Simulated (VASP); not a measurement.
Wanted: the native input for a VASP 6.6.1 run.

```
Task                   : single point
Functional             : PBE
Potentials or basis    : VASP PAW PBE potentials, release 64 (Mg)
Cutoff                 : 520 eV
k mesh                 : 12 × 12 × 4
Occupations            : gaussian, width 0.1 eV
Spin                   : no spin polarisation
Dipole correction      : no
Further INCAR settings : ALGO = Fast; EDIFF = 1e-06; NBANDS = 7
```

The structure of Mg lies in POSCAR:

```
Mg
1.0
    3.0416162499      0.0000000000      0.0000000000
   -1.5208081249      2.6341169409      0.0000000000
    0.0000000000      0.0000000000     14.9979166165
Mg
1
Direct
    0.0000000000      0.0000000000      0.0000000000
```

This isn't the form of Mg at room conditions, which is hcp.

This cell differs from its parent crystal: atoms taken out, then relaxed in part.

The input as run:

INCAR

```
SYSTEM = Mg
  ALGO = Fast
  EDIFF = 1E-6
  ENCUT = 520
  GGA = PE
  ISIF = 2
  ISMEAR = 0
  LASPH = .TRUE.
  LCHARG = .FALSE.
  LREAL = .FALSE.
  LWAVE = .FALSE.
  NBANDS = 7
  NELM = 60
  PREC = Accurate
  SIGMA = 0.1
```

KPOINTS

```
k-points
0
G
  12 12 4
  0 0 0
```

Potentials or basis: VASP PAW PBE potentials, release 64 (Mg).

Run with:

```console
$ cat potpaw_PBE.64/Mg/POTCAR > POTCAR
$ mpirun -np 1 vasp_std > vasp.out
```

It gave:

```
Pressure               : 0.0 GPa
Band gap on the k mesh : zero (bands 1 and 2 overlap by 1.83 eV)
```

Caveat: the cell differs from its parent crystal (atoms taken out, then relaxed in part).

Run time: 49 s on 1 thread of AMD EPYC 7R43 64-Core Processor (Zen 3) (shared host), peak memory 0.22 GiB.
